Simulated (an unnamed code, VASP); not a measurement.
# One calculation of Nb, two programs

The input INCAR:

```
PREC     = Accurate       # precision mode
ENCUT    = 500            # plane-wave cutoff, eV
EDIFF    = 1E-6           # SCF threshold, eV
ISMEAR   = -1             # smearing method
SIGMA    = 0.05           # smearing width, eV
LREAL    = F              # projectors in reciprocal space
LASPH    = T              # aspherical terms in the spheres
NELM     = 120            # most SCF steps
ALGO     = Normal         # electronic algorithm
ISIF     = 2              # what is computed and relaxed
LWAVE    = F              # write WAVECAR
LCHARG   = T              # write CHGCAR
GGA      = PE             # functional
LELF     = T              # ELF
LVHAR    = T            
NBANDS   = 12             # bands
GGA_COMPAT= F
```

KPOINTS

```
regular mesh
0
Gamma
  9 9 9
```

Contents of POSCAR:

```
Nb
1.0
   -1.6972290000      1.6972290000      1.6639500000
    1.6972290000     -1.6972290000      1.6639500000
    1.6972290000      1.6972290000     -1.6639500000
Nb
1
Direct
    0.0000000000      0.0000000000      0.0000000000
```

File input.yaml:

```yaml
crystal:
  lattice:
    - [-1.697229, 1.697229, 1.66395]
    - [1.697229, -1.697229, 1.66395]
    - [1.697229, 1.697229, -1.66395]
  atoms:
    - { symbol: Nb, position: [0.0, 0.0, 0.0] }
hamiltonian:
  xc: pbe
  pseudopotentials: { kind: paw }
kpoints:
  mp_grid: { grid: [9, 9, 9] }
scf:
  occupations: { method: fermi_dirac, width: 0.05 }
output:
  forces: true
  stress: true
  eigenvalues: true
```

Alike in both runs: task single point; functional PBE; k mesh 9 × 9 × 9; occupations fermi-dirac, width 0.05 eV; no spin polarisation.

|  | VASP | unnamed code |
| --- | --- | --- |
| version | VASP 6.6.1 | unnamed code |
| potentials or method | VASP PAW PBE potentials, release 64 (Nb_sv) | unnamed-code PAW |
| plane-wave cutoff (eV) | 500 | 420 |
| valence electrons in the cell | 13 | 13 |

The unnamed code gave:

* gap on the k mesh at the Fermi level (eV): none
* pressure (GPa): -8.8
* traceless stress, the component that is largest in VASP (GPa): 1.70

Q: Which values does VASP return?

A: gap on the k mesh at the Fermi level (eV): none; pressure (GPa): -9.1; traceless stress, the component that is largest in VASP (GPa): 1.69.

A gap of «none» marks a metal or a gap that the smearing closes.

Run times:

|  | VASP | unnamed code |
| --- | --- | --- |
| wall time | not given | 0.6 s |
| run on | 1 core | 2 threads |
| processor | Intel Xeon 8259CL | Arm Neoverse V1 |
| launch command | `mpirun -np 1 vasp_std > vasp.out` | `dft run input.yaml --threads 2 --pin off --max-ram 5632MiB --backend cpu --events-out ev --progress --plain --runs-dir out` |

Each time is that of a single run on a shared host, so it is rough. A run may also have computed things that aren't shown. The unnamed code was a development build.
